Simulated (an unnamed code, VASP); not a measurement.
## Te2Mo: VASP beside the unnamed code

```
CELL_PARAMETERS angstrom
3.56242 0.00000 0.00000
-1.78121 3.08514 0.00000
0.00000 0.00000 31.56327
ATOMIC_POSITIONS crystal
Te 0.00000 0.00000 0.05676
Te 0.33333 0.66667 0.28899
Te 0.33333 0.66667 0.82440
Te 0.33333 0.66667 0.17560
Te 0.33333 0.66667 0.71101
Te 0.00000 0.00000 0.94324
Mo 0.33333 0.66667 0.00000
Mo 0.00000 0.00000 0.23231
Mo 0.00000 0.00000 0.76769
```

Alike in both runs: task relaxation of cell and atoms; functional PBEsol; dispersion D3(BJ); k mesh 9 × 9 × 1; occupations fermi-dirac, width 0.05 eV; no spin polarisation.

|  | VASP | unnamed code |
| --- | --- | --- |
| version | VASP 6.6.1 | unnamed code |
| potentials or method | VASP PAW PBE potentials, release 64 (Te, Mo_sv) | unnamed-code PAW |
| plane-wave cutoff (eV) | 600 | 420 |
| valence electrons in the cell | 78 | 138 |

The unnamed code gave:

| Quantity | Value |
| --- | --- |
| gap on the k mesh at the Fermi level, each at its own relaxed structure (eV) | 0.56 |
| relaxed volume (Å³/atom) | 23.57 |
| relaxed cell length with the largest relative difference (Å) | 20.786 |

Task: Estimate VASP's values.

Result: gap on the k mesh at the Fermi level, each at its own relaxed structure (eV): 0.63; relaxed volume (Å³/atom): 32.89; relaxed cell length with the largest relative difference (Å): 28.926.

VASP's potentials were made for PBE, not for PBEsol. One of these differences is far larger than is usual between the two programs; its cause wasn't traced. VASP's potentials hold 78 valence electrons a cell and the unnamed code's 138, so a difference there can come from the potentials and not from the codes.

Neither program's run includes spin-orbit coupling. Noted on the unnamed code's run: the volume moved by over 15 %; odd divisions of the mesh miss points on the zone boundary, where band edges often lie, so the gap on the mesh can be too wide; the plane-wave basis is chosen anew once the cell has moved, so the energies of steps on either side of that aren't comparable.

Time and hardware:

- unnamed code: 6.4 min of wall time on 4 threads of an Arm Neoverse V1, started by `dft run input.yaml --threads 4 --pin off --max-ram 11264MiB --backend cpu --events-out ev --progress --plain --runs-dir out`.

Each run was timed once on a host shared with other jobs, which can slow it. The unnamed code's time covers its whole relaxation, of 29 steps. The unnamed code was a development build. These times show the scale of the cost.
